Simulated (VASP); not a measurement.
A run of VASP 6.6.1 is set up as follows.

INCAR

```
SYSTEM = W4C
PREC = Accurate
ENCUT = 520
EDIFF = 1E-6
ISMEAR = 0
SIGMA = 0.1
LREAL = .False.
LASPH = .True.
NELM = 100
ALGO = Fast
ISIF = 2
LWAVE = .False.
LCHARG = .False.
LDIPOL = .True.
IDIPOL = 3
DIPOL = 0.5 0.5 0.353
GGA = PE
IBRION = 2
NSW = 36
EDIFFG = -0.025
KPAR = 4
```

The input KPOINTS:

```
Automatic mesh
0
Gamma
  8 8 1
  0 0 0
```

Contents of POSCAR:

```
W4C
1.0
    3.1836991688      0.0000000000      0.0000000000
    0.0000000000      3.1836991688      0.0000000000
    0.0000000000      0.0000000000     20.1425775749
W C
4 1
Selective dynamics
Direct
    0.5000000000      0.5000000000      0.1985843165  F F F
    0.0000000000      0.0000000000      0.2776134069  F F F
    0.5000000000      0.5000000000      0.3599451800  F F F
    0.0000000000      0.0000000000      0.4290700901  F F F
    0.2500000000      0.3750000000      0.4985746009  F F T
```

Potentials or basis: VASP PAW PBE potentials, release 64 (W_sv, C).

Run with:

```bash
$ cat potpaw_PBE.64/W_sv/POTCAR potpaw_PBE.64/C/POTCAR > POTCAR
$ mpirun -np 4 vasp_std > vasp.out
```

Question: What does it give for the energy gained by relaxing?

Answer: 82.8 meV/atom.

Question: What does it give for the band gap on the k mesh?

Answer: Zero (bands 30 and 31 overlap by 1.09 eV).

The path:
| step | energy change (eV) | largest force on free atoms (eV/Å) | pressure (GPa) |
| --- | --- | --- | --- |
| 1 | 0.0000 | 2.5079 | -3.88 |
| 2 | -0.2558 | 1.6796 | -2.92 |
| 3 | -0.4142 | 0.0014 | -1.06 |

Caveat: spin-orbit coupling is left out, which moves the levels of the heavy elements.

The PBE relaxation behind this (5 atoms in its input) needed 9 min of wall time on 4 MPI ranks of virtual AMD Turin. The host was shared, so the time is rough.
